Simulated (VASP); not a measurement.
# RbCl (Fm-3m) in VASP: a series of runs, part 2 of 3

VASP 6.6.1.

### Step 3. Electric field gradients, PBEsol (volume scaled by 1.02)

File INCAR:

```
  PREC = Accurate
  ENCUT = 400
  EDIFF = 1E-8
  ISMEAR = -1
  SIGMA = 0.02
  LREAL = F
  LASPH = T
  NELM = 120
  ALGO = Normal
  ISIF = 2
  LWAVE = F
  LCHARG = F
  GGA = PS
  LEFG = T
  NBANDS = 15
  GGA_COMPAT = F
```

File KPOINTS:

```
regular mesh
0
Gamma
  8 8 8
```

File POSCAR:

```
RbCl
1.0
    0.0000000000      3.3306199367      3.3306199367
    3.3306199367      0.0000000000      3.3306199367
    3.3306199367      3.3306199367      0.0000000000
Rb Cl
1 1
Direct
    0.0000000000      0.0000000000      0.0000000000
    0.5000000000      0.5000000000      0.5000000000
```

Potentials or basis: VASP PAW PBE potentials, release 64 (Rb_sv, Cl).

Launch:

```bash
cat potpaw_PBE.64/Rb_sv/POTCAR potpaw_PBE.64/Cl/POTCAR > POTCAR
mpirun -np 1 vasp_std > vasp.out
```

OUTCAR:

```text
PREC = Accurate
   ENCUT = 400
   EDIFF = 1E-8
   ISMEAR = -1
   LREAL = F
   LASPH = T
   NELM = 120
   ISIF = 2
   GGA = PS

 ion  position               nearest neighbor table
   1  0.000  0.000  0.000-   2 3.33   2 3.33   2 3.33   2 3.33   2 3.33   2 3.33
   2  0.500  0.500  0.500-   1 3.33   1 3.33   1 3.33   1 3.33   1 3.33   1 3.33

  LATTYP: Found a face centered cubic cell.
 ALAT       =     6.6612398734

  Lattice vectors:

 A1 = (   0.0000000000,   3.3306199367,   3.3306199367)
 A2 = (   3.3306199367,   0.0000000000,   3.3306199367)
 A3 = (   3.3306199367,   3.3306199367,   0.0000000000)

Analysis of symmetry for initial positions (statically):
=====================================================================
 Subroutine PRICEL returns:
 Original cell was already a primitive cell.

 Routine SETGRP: Setting up the symmetry group for a
 face centered cubic supercell.

 Subroutine GETGRP returns: Found 48 space group operations
[... 618 lines left out ...]
  volume of cell :       73.89
      direct lattice vectors                 reciprocal lattice vectors
     0.000000000  3.330619937  3.330619937    -0.150122202  0.150122202  0.150122202
     3.330619937  0.000000000  3.330619937     0.150122202 -0.150122202  0.150122202
     3.330619937  3.330619937  0.000000000     0.150122202  0.150122202 -0.150122202

 POSITION                                       TOTAL-FORCE (eV/Angst)
 -----------------------------------------------------------------------------------
      0.00000      0.00000      0.00000         0.000000      0.000000      0.000000
      3.33062      3.33062      3.33062        -0.000000     -0.000000     -0.000000
 -----------------------------------------------------------------------------------
    total drift:                                0.000000     -0.000000     -0.000000

  FREE ENERGIE OF THE ION-ELECTRON SYSTEM (eV)
  ---------------------------------------------------
  free  energy   TOTEN  =        -6.8868404171 eV

  energy  without entropy=       -6.8868404171  energy(sigma->0) =       -6.88684042

 Electric field gradients (V/A^2)
---------------------------------------------------------------------
 ion       V_xx      V_yy      V_zz      V_xy      V_xz      V_yz
---------------------------------------------------------------------
   1      -0.000     0.000    -0.000    -0.000    -0.000    -0.000
   2      -0.000     0.000    -0.000    -0.001    -0.001    -0.001
---------------------------------------------------------------------

 Electric field gradients after diagonalization (V/A^2)
 (convention: |V_zz| > |V_xx| > |V_yy|)
----------------------------------------------------------------------
 ion       V_xx      V_yy      V_zz     asymmetry (V_yy - V_xx)/ V_zz
----------------------------------------------------------------------
   1       0.000     0.000    -0.000       0.000
   2       0.001     0.001    -0.002       0.000
----------------------------------------------------------------------

           NMR quadrupolar parameters

 Cq : quadrupolar parameter    Cq=e*Q*V_zz/h
 eta: asymmetry parameters     (V_yy - V_xx)/ V_zz
 Q  : nuclear electric quadrupole moment in mb (millibarn)
----------------------------------------------------------------------
 ion       Cq(MHz)       eta       Q (mb)
----------------------------------------------------------------------
   1      -0.000       0.000       1.000
   2      -0.000       0.000       1.000
----------------------------------------------------------------------
```

OSZICAR:

```text
N       E                     dE             d eps       ncg     rms          rms(c)
DAV:   1     0.708382159000E+02    0.70838E+02   -0.58457E+03   870   0.750E+02
DAV:   2    -0.264823937498E+01   -0.73486E+02   -0.66721E+02  1282   0.152E+02
DAV:   3    -0.710025291682E+01   -0.44520E+01   -0.44347E+01  1122   0.387E+01
DAV:   4    -0.720530473002E+01   -0.10505E+00   -0.10504E+00  1359   0.617E+00
DAV:   5    -0.720623009814E+01   -0.92537E-03   -0.92536E-03  1173   0.486E-01    0.278E+00
DAV:   6    -0.689273363993E+01    0.31350E+00   -0.43082E-01  1101   0.322E+00    0.205E+00
DAV:   7    -0.687243862297E+01    0.20295E-01   -0.94902E-02  1171   0.166E+00    0.124E+00
DAV:   8    -0.688509642023E+01   -0.12658E-01   -0.16021E-02  1124   0.771E-01    0.173E-01
DAV:   9    -0.688621322537E+01   -0.11168E-02   -0.15662E-03  1143   0.202E-01    0.874E-02
DAV:  10    -0.688680880763E+01   -0.59558E-03   -0.54008E-04   940   0.135E-01    0.153E-02
DAV:  11    -0.688683418099E+01   -0.25373E-04   -0.36740E-05  1136   0.363E-02    0.162E-02
DAV:  12    -0.688684069809E+01   -0.65171E-05   -0.24845E-05   947   0.243E-02    0.531E-03
DAV:  13    -0.688684049860E+01    0.19949E-06   -0.58644E-07  1213   0.463E-03    0.233E-03
DAV:  14    -0.688684044080E+01    0.57807E-07   -0.23928E-07   975   0.285E-03    0.332E-04
DAV:  15    -0.688684041158E+01    0.29219E-07   -0.16113E-08   948   0.819E-04    0.236E-04
DAV:  16    -0.688684041714E+01   -0.55679E-08   -0.10746E-09   722   0.221E-04
   1 F= -.68868404E+01 E0= -.68868404E+01  d E =-.465775E-11
```

It took 45 s on 1 thread of Intel Xeon 8259CL, shared host; peak memory 0.18 GiB.

What came out:

| Item | Value |
| --- | --- |
| Free energy | -6.8868 eV |
| Pressure | -0.8 GPa |
| Band gap on the k mesh | 4.74 eV, direct |

Caveat: without QUAD_EFG the Cq values of the log hold for a quadrupole moment of 1 mb, not for the nuclei; the PAW data sets were made with another functional, which shifts forces and pressure a little. A k mesh can miss the band edges.

### Step 4. Electric field gradients, PBEsol (volume scaled by 1.04)

File INCAR:

```
SYSTEM = RbCl
PREC = Accurate
ENCUT = 400
EDIFF = 1E-8
ISMEAR = -1
SIGMA = 0.02
LREAL = .False.
LASPH = .True.
NELM = 120
ALGO = Normal
ISIF = 2
LWAVE = .False.
LCHARG = .False.
GGA = PS
LEFG = .True.
NBANDS = 15
GGA_COMPAT = .False.
```

File KPOINTS:

```
regular mesh
0
Gamma
  8 8 8
  0 0 0
```

File POSCAR:

```
RbCl
1.0
    0.0000000000      3.3522479449      3.3522479449
    3.3522479449      0.0000000000      3.3522479449
    3.3522479449      3.3522479449      0.0000000000
Rb Cl
1 1
Direct
    0.0000000000      0.0000000000      0.0000000000
    0.5000000000      0.5000000000      0.5000000000
```

Potentials or basis: VASP PAW PBE potentials, release 64 (Rb_sv, Cl).

Launch:

```bash
cat potpaw_PBE.64/Rb_sv/POTCAR potpaw_PBE.64/Cl/POTCAR > POTCAR
mpirun -np 1 vasp_std > vasp.out
```

OUTCAR:

```text
SYSTEM = RbCl
   PREC = Accurate
   ENCUT = 400
   EDIFF = 1E-8
   ISMEAR = -1
   LREAL = .False.
   LASPH = .True.
   NELM = 120
   ISIF = 2
   GGA = PS

 ion  position               nearest neighbor table
   1  0.000  0.000  0.000-   2 3.35   2 3.35   2 3.35   2 3.35   2 3.35   2 3.35
   2  0.500  0.500  0.500-   1 3.35   1 3.35   1 3.35   1 3.35   1 3.35   1 3.35

  LATTYP: Found a face centered cubic cell.
 ALAT       =     6.7044958898

  Lattice vectors:

 A1 = (   0.0000000000,   3.3522479449,   3.3522479449)
 A2 = (   3.3522479449,   0.0000000000,   3.3522479449)
 A3 = (   3.3522479449,   3.3522479449,   0.0000000000)

Analysis of symmetry for initial positions (statically):
=====================================================================
 Subroutine PRICEL returns:
 Original cell was already a primitive cell.

 Routine SETGRP: Setting up the symmetry group for a
 face centered cubic supercell.

[... 620 lines left out ...]
      direct lattice vectors                 reciprocal lattice vectors
     0.000000000  3.352247945  3.352247945    -0.149153645  0.149153645  0.149153645
     3.352247945  0.000000000  3.352247945     0.149153645 -0.149153645  0.149153645
     3.352247945  3.352247945  0.000000000     0.149153645  0.149153645 -0.149153645

 POSITION                                       TOTAL-FORCE (eV/Angst)
 -----------------------------------------------------------------------------------
      0.00000      0.00000      0.00000        -0.000000     -0.000000     -0.000000
      3.35225      3.35225      3.35225         0.000000      0.000000      0.000000
 -----------------------------------------------------------------------------------
    total drift:                                0.000000     -0.000000     -0.000000

  FREE ENERGIE OF THE ION-ELECTRON SYSTEM (eV)
  ---------------------------------------------------
  free  energy   TOTEN  =        -6.8791729316 eV

  energy  without entropy=       -6.8791729316  energy(sigma->0) =       -6.87917293

 Electric field gradients (V/A^2)
---------------------------------------------------------------------
 ion       V_xx      V_yy      V_zz      V_xy      V_xz      V_yz
---------------------------------------------------------------------
   1       0.000    -0.000    -0.000    -0.000    -0.000    -0.000
   2       0.000     0.000    -0.000    -0.001    -0.001    -0.001
---------------------------------------------------------------------

 Electric field gradients after diagonalization (V/A^2)
 (convention: |V_zz| > |V_xx| > |V_yy|)
----------------------------------------------------------------------
 ion       V_xx      V_yy      V_zz     asymmetry (V_yy - V_xx)/ V_zz
----------------------------------------------------------------------
   1       0.000     0.000    -0.000       0.000
   2       0.001     0.001    -0.002       0.000
----------------------------------------------------------------------

           NMR quadrupolar parameters

 Cq : quadrupolar parameter    Cq=e*Q*V_zz/h
 eta: asymmetry parameters     (V_yy - V_xx)/ V_zz
 Q  : nuclear electric quadrupole moment in mb (millibarn)
----------------------------------------------------------------------
 ion       Cq(MHz)       eta       Q (mb)
----------------------------------------------------------------------
   1      -0.000       0.000       1.000
   2      -0.000       0.000       1.000
----------------------------------------------------------------------
```

OSZICAR:

```text
N       E                     dE             d eps       ncg     rms          rms(c)
DAV:   1     0.723328170370E+02    0.72333E+02   -0.58037E+03   870   0.745E+02
DAV:   2    -0.209130053617E+01   -0.74424E+02   -0.68346E+02  1209   0.155E+02
DAV:   3    -0.708031379317E+01   -0.49890E+01   -0.49666E+01  1144   0.407E+01
DAV:   4    -0.720382211381E+01   -0.12351E+00   -0.12349E+00  1295   0.654E+00
DAV:   5    -0.720471420978E+01   -0.89210E-03   -0.89207E-03  1174   0.512E-01    0.271E+00
DAV:   6    -0.688541043782E+01    0.31930E+00   -0.43820E-01  1094   0.322E+00    0.199E+00
DAV:   7    -0.686435679966E+01    0.21054E-01   -0.95708E-02  1157   0.165E+00    0.122E+00
DAV:   8    -0.687734919837E+01   -0.12992E-01   -0.16724E-02  1146   0.783E-01    0.179E-01
DAV:   9    -0.687852634203E+01   -0.11771E-02   -0.16873E-03  1171   0.207E-01    0.882E-02
DAV:  10    -0.687913929629E+01   -0.61295E-03   -0.55752E-04   926   0.136E-01    0.158E-02
DAV:  11    -0.687916647992E+01   -0.27184E-04   -0.40661E-05  1164   0.378E-02    0.172E-02
DAV:  12    -0.687917315304E+01   -0.66731E-05   -0.26090E-05   947   0.246E-02    0.514E-03
DAV:  13    -0.687917294412E+01    0.20892E-06   -0.65097E-07  1199   0.478E-03    0.175E-03
DAV:  14    -0.687917294220E+01    0.19261E-08   -0.20785E-07   947   0.267E-03    0.385E-04
DAV:  15    -0.687917292239E+01    0.19802E-07   -0.13073E-08   929   0.746E-04    0.208E-04
DAV:  16    -0.687917293161E+01   -0.92200E-08   -0.22319E-09   806   0.296E-04
   1 F= -.68791729E+01 E0= -.68791729E+01  d E =-.811269E-12
```

stdout:

```text
POSCAR found type information on POSCAR RbCl
 POSCAR found :  2 types and       2 ions
 scaLAPACK will be used
 -----------------------------------------------------------------------------
|                                                                             |
|                                                                             |
|     You enforced a specific xc type in the INCAR file but a different       |
|     I HOPE YOU KNOW WHAT YOU ARE DOING!                                     |
|                                                                             |
 -----------------------------------------------------------------------------

 LDA part: xc-table for (Slater+PW92), standard interpolation
 POSCAR, INCAR and KPOINTS ok, starting setup
 FFT: planning ... GRIDC
 FFT: planning ... GRID_SOFT
 FFT: planning ... GRID
 WAVECAR not read
 entering main loop
ion   1

ion   2
```

It took 44 s on 1 thread of Intel Xeon 8259CL, shared host; peak memory 0.17 GiB.

What came out:

```yaml
Free_energy: -6.8792 eV
Pressure: -1.0 GPa
Band_gap_on_the_k_mesh: 4.69 eV, direct
```

Caveat: without QUAD_EFG the Cq values of the log hold for a quadrupole moment of 1 mb, not for the nuclei; the PAW data sets were made with another functional, which shifts forces and pressure a little. A k mesh can miss the band edges.

(Part 2 of 3 ends here.)
